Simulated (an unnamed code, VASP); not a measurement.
**One calculation of MgO, two programs**

```
Mg O
1.0
     0.00000    2.14176    2.14176
     2.14176    0.00000    2.14176
     2.14176    2.14176    0.00000
Mg O
1 1
Direct
  0.00000 0.00000 0.00000
  0.50000 0.50000 0.50000
```

Alike in both runs: task single point; functional PBE; k mesh 7 × 7 × 7; occupations methfessel-paxton of order 1, width 0.0138 eV; no spin polarisation.

```csv
,VASP,unnamed code
version,VASP 6.6.1,unnamed code
potentials or method,"VASP PAW PBE potentials, release 64 (Mg_sv, O)",PAW plane waves
plane-wave cutoff (eV),840,420
valence electrons in the cell,16,16
```

|  | VASP | unnamed code | unnamed code less VASP |
| --- | --- | --- | --- |
| gap on the k mesh at the Fermi level (eV) | 4.27 | 4.27 | +0.004 |
| pressure (GPa) | -3.0 | -3.0 | 0.00 |

With one functional, cell and mesh, what is left measures potentials, basis and numerics.

How long it took:

- unnamed code: 0.62 s of wall time on 1 thread of an Arm Neoverse V1, started by `dft run input.yaml --threads 1 --pin off --max-ram 2560MiB --backend cpu --events-out ev --progress --plain --runs-dir out`.

Each time is that of a single run on a host shared with other jobs, which can slow it. A run may also have computed things that aren't shown. The unnamed code was a development build.
